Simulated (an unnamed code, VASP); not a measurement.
**Two plane-wave programs on Si**

INCAR

```
SYSTEM = Si
PREC = Accurate
ENCUT = 520
EDIFF = 1E-7
ISMEAR = 0
SIGMA = 0.05
LREAL = .FALSE.
LASPH = .TRUE.
NELM = 100
ALGO = Normal
ISIF = 2
LWAVE = .FALSE.
LCHARG = .TRUE.
GGA = CA
LELF = .TRUE.
LVHAR = .TRUE.
NBANDS = 16
```

KPOINTS

```
Automatic mesh
0
G
  10 10 6
  0 0 0
```

Contents of POSCAR:

```
Si
1.0
    0.0000000000     -2.7007989451     -2.7007989451
    0.0000000000      2.7007989451     -2.7007989451
    5.4015978902      0.0000000000      0.0000000000
Si
4
Direct
    0.5000000000      0.5000000000     -0.0183279100
    0.0000000000      0.0000000000      0.5183279100
    0.0000000000      0.5000000000      0.2500000000
    0.5000000000      0.0000000000      0.7500000000
```

Input for the unnamed code:

```yaml
crystal:
  lattice:
    - [0.0, -2.7007989451, -2.7007989451]
    - [0.0, 2.7007989451, -2.7007989451]
    - [5.4015978902, 0.0, 0.0]
  atoms:
    - { symbol: Si, position: [0.5, 0.5, -0.01832791] }
    - { symbol: Si, position: [0.0, 0.0, 0.51832791] }
    - { symbol: Si, position: [0.0, 0.5, 0.25] }
    - { symbol: Si, position: [0.5, 0.0, 0.75] }
basis:
  ecutwfc: 420
kpoints:
  mp_grid: { grid: [10, 10, 6] }
hamiltonian:
  xc: lda
  pseudopotentials: { kind: paw, paw: { folder: soft_1 } }
scf:
  occupations: { method: gaussian, width: 0.05 }
output:
  forces: true
  stress: true
  eigenvalues: true
```

Change from the starting cell: mode 6 frozen in at -0.099 Å, normal strain along x +0.0000.

Alike in both runs: task single point; functional LDA; k mesh 10 × 10 × 6; occupations gaussian, width 0.05 eV; no spin polarisation.

|  | VASP | unnamed code |
| --- | --- | --- |
| version | VASP 6.6.1 | unnamed code |
| potentials or method | VASP PAW LDA potentials, release 64 (Si), cutoff 520 eV | scalar-relativistic, plane waves, PAW |
| valence electrons in the cell | 16 | 16 |

The unnamed code gave:

```
gap on the k mesh at the Fermi level (eV)                     : 0.06
least direct gap on the mesh (eV)                             : 0.50
pressure (GPa)                                                : 0.5
traceless stress, the component that is largest in VASP (GPa) : -0.67
rms of the force components (eV/Å)                            : 0.689
```

Q: Estimate VASP's values.

A: gap on the k mesh at the Fermi level (eV): 0.06; least direct gap on the mesh (eV): 0.49; pressure (GPa): 0.5; traceless stress, the component that is largest in VASP (GPa): -0.67; rms of the force components (eV/Å): 0.689.

LDA's correlation is that of Perdew and Zunger in VASP and of Perdew and Wang (1992) in the unnamed code. Atom by atom the forces differ by 0.000 eV/Å (rms over components).

Cost of the runs:

|  | unnamed code | VASP |
| --- | --- | --- |
| wall time | 19 s | not given |
| run on | 1 thread | 1 core |
| processor | Arm Neoverse N1 | Intel Xeon Platinum 8488C (Sapphire Rapids) |
| launch command | `dft run input.yaml --threads 1 --pin off --max-ram 2048MiB --backend cpu --events-out ev --progress --plain --runs-dir out` | `mpirun -np 1 vasp_std > vasp.out` |

Each time is that of a single run on a shared host, so it is rough. A time includes anything else that the run computed. The unnamed code was a development build. These times show the scale of the cost.
